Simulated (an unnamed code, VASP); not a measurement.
## B3C2Br in VASP and in the unnamed code

File INCAR:

```
  PREC = Accurate
  ENCUT = 520
  EDIFF = 1E-7
  ISMEAR = 0
  SIGMA = 0.1
  LREAL = False
  LASPH = True
  NELM = 100
  ALGO = Normal
  ISIF = 2
  LWAVE = False
  LCHARG = True
  GGA = PE
  LELF = True
  LVHAR = True
  NBANDS = 21
```

File KPOINTS:

```
regular mesh
0
Gamma
  6 6 4
```

Contents of POSCAR:

```
B3C2Br
1.0
    4.1128381800      0.0000000000      0.0000000000
   -2.0564190900      3.5618223400      0.0000000000
    0.0000000000      0.0000000000      6.6031536100
B C Br
3 2 1
Direct
    0.6666666700      0.3333333300      0.3575947000
    0.3333333300      0.6666666700      0.6424053000
    0.0000000000      0.0000000000      0.5000000000
    0.6666666700      0.3333333300      0.7436280300
    0.3333333300      0.6666666700      0.2563719700
    0.0000000000      0.0000000000      0.0000000000
```

Input for the unnamed code:

```yaml
crystal:
  lattice:
    - [4.11283818, 0.0, 0.0]
    - [-2.05641909, 3.56182234, 0.0]
    - [0.0, 0.0, 6.60315361]
  atoms:
    - { symbol: B, position: [0.66666667, 0.33333333, 0.3575947] }
    - { symbol: B, position: [0.33333333, 0.66666667, 0.6424053] }
    - { symbol: B, position: [0.0, 0.0, 0.5] }
    - { symbol: C, position: [0.66666667, 0.33333333, 0.74362803] }
    - { symbol: C, position: [0.33333333, 0.66666667, 0.25637197] }
    - { symbol: Br, position: [0.0, 0.0, 0.0] }
basis:
  ecutwfc: 420
kpoints:
  mp_grid: { grid: [6, 6, 4] }
hamiltonian:
  xc: pbe
scf:
  occupations: { method: gaussian, width: 0.1 }
  lower_state_search: "off"
output:
  forces: true
  stress: true
  eigenvalues: true
```

Change from the starting cell: species swapped into the Li3LaBi2 type (P-3m1, No. 164).

Alike in both runs: task single point; functional PBE; k mesh 6 × 6 × 4; occupations gaussian, width 0.1 eV; no spin polarisation.

|  | VASP | unnamed code |
| --- | --- | --- |
| version | VASP 6.6.1 | unnamed code |
| potentials or method | VASP PAW PBE potentials, release 64 (B, C, Br) | scalar-relativistic, plane waves, PAW |
| plane-wave cutoff (eV) | 520 | 420 |
| valence electrons in the cell | 24 | 24 |

```csv
,VASP,unnamed code,unnamed code less VASP
gap on the k mesh at the Fermi level (eV),none,none,-
pressure (GPa),-22.2,-22.1,+0.01
"traceless stress, the component that is largest in VASP (GPa)",11.43,11.42,-0.009
rms of the force components (eV/Å),0.471,0.471,+0.0001
```

Atom by atom the forces differ by 0.000 eV/Å (rms over components). A gap of «none» marks a metal or a gap that the smearing closes.

Time and hardware:

|  | VASP | unnamed code |
| --- | --- | --- |
| wall time | not given | 2 s |
| run on | 1 core | 1 thread |
| processor | Intel Xeon 6975P-C (Granite Rapids) | Arm Neoverse V2 |
| launch command | `mpirun -np 1 vasp_std > vasp.out` | `dft run input.yaml --threads 1 --pin off --max-ram 2560MiB --backend cpu --events-out ev --progress --plain --runs-dir out` |

Each time is that of a single run on a host shared with other jobs, which can slow it. A time includes anything else that the run computed. The unnamed code was a development build.
